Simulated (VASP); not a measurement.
# GaAs (F-43m) in VASP: settings compared

GaAs is run at these levels: r2SCAN, PBE; tasks: single point.

Program: VASP 6.6.1. These are calculated values, not measurements. Logs are shortened: lines on timing, memory, paths and dates and some standing lists are left out, and cuts for length are marked.

### 1 The cell of the first run

It takes space group F-43m (No. 216, cubic). The conventional cell has a = 5.666 Å, b = 5.666 Å, c = 5.666 Å, α = 90.00°, β = 90.00°, γ = 90.00°. Within 3.2 Å of Ga (site symmetry -43m) lie 4 As at 2.45 Å. As (site symmetry -43m) has 4 Ga at 2.45 Å within 3.2 Å.

### 2 Single point, r2SCAN

Input file POSCAR:

```
GaAs
1.0
    0.0000000000      2.8330831917      2.8330831917
    2.8330831917      0.0000000000      2.8330831917
    2.8330831917      2.8330831917      0.0000000000
Ga As
1 1
Direct
    0.0000000000      0.0000000000      0.0000000000
    0.2500000000      0.2500000000      0.2500000000
```

Input file INCAR.step1:

```
SYSTEM = GaAs
PREC = Accurate
ENCUT = 550
ISMEAR = 0
SIGMA = 0.01
LREAL = .False.
LASPH = .True.
NELM = 120
NBANDS = 16
GGA = PE
ALGO = Normal
EDIFF = 1E-5
LWAVE = .True.
LCHARG = .False.
GGA_COMPAT = .False.
```

Input file INCAR.step2:

```
SYSTEM = GaAs
PREC = Accurate
ENCUT = 550
EDIFF = 1E-6
ISMEAR = 0
SIGMA = 0.01
LREAL = .False.
LASPH = .True.
NELM = 120
ALGO = Normal
ISIF = 2
LWAVE = .False.
LCHARG = .False.
METAGGA = R2SCAN
LMIXTAU = .True.
NBANDS = 16
ISTART = 1
GGA_COMPAT = .False.
```

Input file KPOINTS:

```
regular mesh
0
Gamma
  4 4 4
  0 0 0
```

Potentials or basis: VASP PAW PBE potentials, release 64 (Ga_d, As).

The run is started by

```sh
cat potpaw_PBE.64/Ga_d/POTCAR potpaw_PBE.64/As/POTCAR > POTCAR
cp INCAR.step1 INCAR
mpirun -np 1 vasp_std > vasp.out
cp INCAR.step2 INCAR
mpirun -np 1 vasp_std > vasp.out
```

OUTCAR:

```text
SYSTEM = GaAs
   PREC = Accurate
   ENCUT = 550
   EDIFF = 1E-6
   ISMEAR = 0
   LREAL = .False.
   LASPH = .True.
   NELM = 120
   ISIF = 2
   METAGGA = R2SCAN
   ISTART = 1

 ion  position               nearest neighbor table
   1  0.000  0.000  0.000-   2 2.45   2 2.45   2 2.45   2 2.45
   2  0.250  0.250  0.250-   1 2.45   1 2.45   1 2.45   1 2.45

  LATTYP: Found a face centered cubic cell.
 ALAT       =     5.6661663834

  Lattice vectors:

 A1 = (   0.0000000000,   2.8330831917,   2.8330831917)
 A2 = (   2.8330831917,   0.0000000000,   2.8330831917)
 A3 = (   2.8330831917,   2.8330831917,   0.0000000000)

Analysis of symmetry for initial positions (statically):
=====================================================================
 Subroutine PRICEL returns:
 Original cell was already a primitive cell.

 Routine SETGRP: Setting up the symmetry group for a
 face centered cubic supercell.

 Subroutine GETGRP returns: Found 24 space group operations
 (whereof 24 operations were pure point group operations)
 out of a pool of 48 trial point group operations.

The static configuration has the point symmetry T_d .

Analysis of symmetry for dynamics (positions and initial velocities):
=====================================================================
 Subroutine PRICEL returns:
 Original cell was already a primitive cell.

 Routine SETGRP: Setting up the symmetry group for a
 face centered cubic supercell.

 Subroutine GETGRP returns: Found 24 space group operations
 (whereof 24 operations were pure point group operations)
 out of a pool of 48 trial point group operations.

The dynamic configuration has the point symmetry T_d .

 Subroutine INISYM returns: Found 24 space group operations
 (whereof 24 operations are pure point group operations),
 and found     1 'primitive' translations

----------------------------------------------------------------------------------------

                                     Primitive cell

  volume of cell :      45.4787

  direct lattice vectors                    reciprocal lattice vectors
     0.000000000  2.833083192  2.833083192    -0.176486169  0.176486169  0.176486169
     2.833083192  0.000000000  2.833083192     0.176486169 -0.176486169  0.176486169
     2.833083192  2.833083192  0.000000000     0.176486169  0.176486169 -0.176486169

  length of vectors
[... 64 lines left out ...]
   NELM   =    120;   NELMIN=  2; NELMDL=  0     # of ELM steps
   EDIFF  = 0.1E-05   stopping-criterion for ELM
   LREAL  =      F    real-space projection
   EDIFFG = 0.1E-04   stopping-criterion for IOM
   NSW    =      0    number of steps for IOM
   IBRION =     -1    ionic relax: 0-MD 1-quasi-New 2-CG
   NFREE  =      0    steps in history (QN), initial steepest desc. (CG)
   ISIF   =      2    stress and relaxation
   ISYM   =      2    0-nonsym 1-usesym 2-fastsym
   POTIM  = 0.5000    time-step for ionic-motion
   TEBEG  =    0.0;   TEEND  =   0.0 temperature during run
   PSTRESS=    0.0 pullay stress
   NELECT =      18.0000    total number of electrons
   NUPDOWN=      -1.0000    fix difference up-down
   EMIN   =  10.00;   EMAX   =-10.00  energy-range for DOS
   EFERMI =   0.00;   METHOD = LEGACY
   ISMEAR =     0;   SIGMA  =   0.01  broadening in eV -4-tet -1-fermi 0-gaus
   EFERMI_NEDOS =   21; number of points for ismear=-14 and -15
   IALGO  =     38    algorithm
   IMIX   =      4    mixing-type and parameters
     AMIX     =   0.40;   BMIX     =  1.00
     AMIX_MAG =   1.60;   BMIX_MAG =  1.00
  volume/ion in A,a.u.               =      22.74       153.45
  Fermi-wavevector in a.u.,A,eV,Ry     =   1.201978  2.271408 19.657016  1.444750
  Thomas-Fermi vector in A             =   2.337772
   LORBIT       =      0    0 simple, 1 ext, 2 COOP (PROOUT), +10 PAW based schemes
   METAGGA = R2SCAN    functional components
   LHFCALC =     F    Hartree Fock is set to
   AEXX    =    0.0000 exact exchange contribution
   IVDW    =     0    specifies the selected vdW correction
   LEPSILON=     F    determine dielectric tensor
   LRPA    =     F    only Hartree local field effects (RPA)
 non-spin polarized calculation
 Gauss-broadening in eV      SIGMA  =   0.01
  energy-cutoff  :      550.00
  volume of cell :       45.48
 maximum number of plane-waves:      1363
 NGX is ok and might be reduce to    32
   NGX = 15   NGY = 15   NGZ = 15

 number of electron      18.0000010 magnetization

 Free energy of the ion-electron system (eV)
  ---------------------------------------------------
  ext. energy  EPLUGINS =         0.00000000
  ---------------------------------------------------
  free energy    TOTEN  =       -26.89492305 eV

  energy without entropy =      -26.89492305  energy(sigma->0) =      -26.89492305

 E-fermi :   3.7092     XC(G=0): -10.2046

 val. band max:        3.6584205845   @ k =   0.0000   0.0000   0.0000
 cond. band min:       4.5959355545   @ k =   0.0000   0.0000   0.0000
 fundamental gap:      0.9375149701
 Fermi energy:         3.7091756550

 k-point     1 :       0.0000    0.0000    0.0000
  band No.  band energies     occupation
      1     -11.6180      2.00000
      2     -11.6180      2.00000
      3     -11.6180      2.00000
      4     -11.5308      2.00000
      5     -11.5308      2.00000
      6      -9.5006      2.00000
[... 129 lines left out ...]
      3     -11.5709      2.00000
      4     -11.5422      2.00000
      5     -11.5263      2.00000
      6      -6.8351      2.00000
[... 8 lines left out ...]
     15      16.4491      0.00000
     16      17.7474      0.00000

------------------------ aborting loop because EDIFF is reached ----------------------------------------

  FORCE on cell =-STRESS in cart. coord.  units (eV):
  Direction    XX          YY          ZZ          XY          YZ          ZX
  --------------------------------------------------------------------------------------
  -------------------------------------------------------------------------------------
  Total        0.1065446      0.1065446      0.1065446     -0.0000000      0.0000000     -0.0000000
  in kB        3.7534799      3.7534799      3.7534799     -0.0000000      0.0000000     -0.0000000
  external PRESSURE =       3.7534799 kB  Pullay stress =       0.0000000 kB

 VOLUME and BASIS-vectors are now :
 -----------------------------------------------------------------------------
  energy-cutoff  :      550.00
  volume of cell :       45.48
      direct lattice vectors                 reciprocal lattice vectors
     0.000000000  2.833083192  2.833083192    -0.176486169  0.176486169  0.176486169
     2.833083192  0.000000000  2.833083192     0.176486169 -0.176486169  0.176486169
     2.833083192  2.833083192  0.000000000     0.176486169  0.176486169 -0.176486169

 POSITION                                       TOTAL-FORCE (eV/Angst)
 -----------------------------------------------------------------------------------
      0.00000      0.00000      0.00000        -0.000000     -0.000000     -0.000000
      1.41654      1.41654      1.41654         0.000000      0.000000      0.000000
 -----------------------------------------------------------------------------------
    total drift:                               -0.000001     -0.000001     -0.000000

  FREE ENERGIE OF THE ION-ELECTRON SYSTEM (eV)
  ---------------------------------------------------
  free  energy   TOTEN  =       -26.8949230520 eV

  energy  without entropy=      -26.8949230520  energy(sigma->0) =      -26.89492305
```

Run time: 32 s. Hardware: 1 thread of Intel Xeon 8481C, shared host; peak memory 0.18 GiB.

What came out:

```yaml
Free_energy: -26.8949 eV
Pressure: 0.4 GPa
Band_gap_on_the_k_mesh: 0.94 eV
```

Caveat: the k points lie up to 0.48 Å⁻¹ apart; the PAW data sets were made with another functional, which shifts forces and pressure a little. A k mesh can miss the band edges.

### 3 Single point, PBE

Input file INCAR:

```
SYSTEM = GaAs
PREC     = Accurate       ! precision mode
ENCUT    = 500            ! plane-wave cutoff, eV
EDIFF    = 1E-6           ! SCF threshold, eV
ISMEAR   = 0              ! smearing method
SIGMA    = 0.01           ! smearing width, eV
LREAL    = .FALSE.        ! projectors in reciprocal space
LASPH    = .TRUE.         ! aspherical terms in the spheres
NELM     = 120            ! most SCF steps
ALGO     = Normal         ! electronic algorithm
ISIF     = 2              ! what is computed and relaxed
LWAVE    = .FALSE.        ! write WAVECAR
LCHARG   = .FALSE.        ! write CHGCAR
GGA      = PE             ! functional
NBANDS   = 16             ! bands
GGA_COMPAT= .FALSE.
```

Input file KPOINTS:

```
Automatic mesh
0
G
  4 4 4
  0 0 0
```

POSCAR is that of step 2.

Potentials or basis: VASP PAW PBE potentials, release 64 (Ga_d, As).

The run is started by

```sh
cat potpaw_PBE.64/Ga_d/POTCAR potpaw_PBE.64/As/POTCAR > POTCAR
mpirun -np 1 vasp_std > vasp.out
```

It took 12 s on 1 thread of Intel Xeon (Emerald Rapids), shared host; peak memory 0.16 GiB.

The run converged. Its results:

- Free energy: -8.0796 eV
- Pressure: 3.2 GPa
- Band gap on the k mesh: 0.46 eV

Levels at points of the mesh, in eV from the valence-band top:
```tsv
k point	band 6	band 7	band 8	band 9	band 10	band 11	band 12	band 13
(0.00, 0.00, 0.00)	-12.68	0.00	0.00	0.00	0.46	3.69	3.69	3.69
(0.50, 0.00, 0.00)	-10.93	-6.63	-1.14	-1.14	0.96	4.60	4.60	7.73
(0.50, 0.50, 0.00)	-10.19	-6.82	-2.67	-2.67	1.45	1.64	10.09	10.09
```

Caveat: the k points lie up to 0.48 Å⁻¹ apart; semilocal functionals underestimate gaps, and a narrow one can read as zero.

### 4 Single point, PBE

Input file INCAR:

```
SYSTEM = GaAs
PREC = Accurate ; ENCUT = 500
EDIFF = 1E-6 ; ISMEAR = 0
SIGMA = 0.01 ; LREAL = .False.
LASPH = .True. ; NELM = 120
ALGO = Normal ; ISIF = 2
LWAVE = .False. ; LCHARG = .False.
GGA = PE ; NBANDS = 16
GGA_COMPAT = .False.
```

Input file KPOINTS:

```
regular mesh
0
Gamma
  6 6 6
  0 0 0
```

POSCAR is that of step 3.

The run is started by

```sh
cat potpaw_PBE.64/Ga_d/POTCAR potpaw_PBE.64/As/POTCAR > POTCAR
mpirun -np 1 vasp_std > vasp.out
```

Run time: 14 s. Hardware: 1 thread of Intel Xeon 8481C, shared host; peak memory 0.17 GiB.

It converged, with:

* Free energy: -8.2329 eV
* Pressure: 2.9 GPa
* Band gap on the k mesh: 0.47 eV

Levels at points of the mesh, in eV from the valence-band top:
```
           k point  band 5  band 6  band 7  band 8  band 9  band 10  band 11  band 12  band 13  band 14
(0.00, 0.00, 0.00)  -14.73  -12.68    0.00    0.00    0.00     0.47     3.72     3.72     3.72     7.56
(0.50, 0.00, 0.00)  -14.73  -10.93   -6.61   -1.13   -1.13     0.98     4.63     4.63     7.74    10.35
(0.50, 0.50, 0.00)  -14.72  -10.20   -6.79   -2.66   -2.66     1.47     1.65    10.11    10.11    10.92
```

Caveat: semilocal functionals underestimate gaps, and a narrow one can read as zero.

### 5 The runs side by side

```tsv
level	k mesh	cutoff (eV)	gap on the mesh (eV)	pressure (GPa)
r2SCAN	4 × 4 × 4	550	0.94	0.4
PBE	4 × 4 × 4	500	0.46	3.2
PBE	6 × 6 × 6	500	0.47	2.9
```

Alike in all rows: task single point; potentials or basis VASP PAW PBE potentials, release 64 (Ga_d, As); no spin polarisation; cell as given; smearing gaussian 0.01 eV.

Caveats: some runs use coarse meshes; semilocal functionals underestimate gaps, and a narrow one can read as zero (at least some runs); the PAW data sets were made with another functional, which shifts forces and pressure a little (at least some runs).

Total energies depend on the potentials used, so only differences within one code and one set of settings carry meaning.
